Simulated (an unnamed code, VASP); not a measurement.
# Sb in VASP and in the unnamed code

File INCAR:

```
SYSTEM = Sb
  PREC = Accurate
  ENCUT = 600
  EDIFF = 1E-6
  ISMEAR = -1
  SIGMA = 0.05
  LREAL = .False.
  LASPH = .True.
  NELM = 80
  ALGO = Normal
  ISIF = 3
  LWAVE = .False.
  LCHARG = .False.
  GGA = PE
  IBRION = 2
  NSW = 100
  EDIFFG = -0.005
```

File KPOINTS:

```
Automatic mesh
0
Gamma
  17 17 17
  0 0 0
```

POSCAR

```
Sb
1.0
   -1.6722553884      1.6722553884      1.6722553884
    1.6722553884     -1.6722553884      1.6722553884
    1.6722553884      1.6722553884     -1.6722553884
Sb
1
Direct
    0.0000000000      0.0000000000      0.0000000000
```

Input for the unnamed code:

```yaml
crystal:
  lattice:
    - [-1.6722553884, 1.6722553884, 1.6722553884]
    - [1.6722553884, -1.6722553884, 1.6722553884]
    - [1.6722553884, 1.6722553884, -1.6722553884]
  atoms:
    - { symbol: Sb, position: [0.0, 0.0, 0.0] }
kpoints:
  mp_grid: { grid: [17, 17, 17] }
scf:
  occupations: { method: fermi_dirac, width: 0.05 }
hamiltonian:
  xc: pbe
  pseudopotentials: { kind: paw }
output:
  forces: true
  stress: true
relax:
  f_tol: 0.005
  max_steps: 80
  cell: {}
```

Alike in both runs: task relaxation of cell and atoms; functional PBE; k mesh 17 × 17 × 17; occupations fermi-dirac, width 0.05 eV; no spin polarisation.

|  | VASP | unnamed code |
| --- | --- | --- |
| version | VASP 6.6.1 | unnamed code |
| potentials or method | VASP PAW PBE potentials, release 64 (Sb) | PAW with the unnamed code's default frozen-core files, scalar-relativistic |
| plane-wave cutoff (eV) | 600 | 420 |
| valence electrons in the cell | 5 | 15 |

The unnamed code gave:

| Item | Value |
| --- | --- |
| relaxed volume (Å³/atom) | 27.26 |
| relaxed cell length with the largest relative difference (Å) | 3.284 |

**Question.** What did VASP give for the same quantities?

**Answer.** Relaxed volume (Å³/atom): 27.19; relaxed cell length with the largest relative difference (Å): 3.281.

VASP's potentials hold 5 valence electrons a cell and the unnamed code's 15, so a difference there can come from the potentials and not from the codes.

Spin-orbit coupling is off throughout. Noted on VASP's run: the volume moved by over 15 %.

Time and hardware:

|  | VASP | unnamed code |
| --- | --- | --- |
| wall time | not given | 22 s |
| run on | 1 core | 1 thread |
| processor | Intel Xeon 8259CL | not recorded |
| launch command | `mpirun -np 1 vasp_std > vasp.out` | `dft run input.yaml --threads 1 --pin off --max-ram 2048MiB --backend cpu --events-out ev --progress --plain --runs-dir out` |

Each run was timed once on a host shared with other jobs, which can slow it. The unnamed code's time covers its whole relaxation, of 10 steps. The unnamed code was a development build. These times show the scale of the cost.
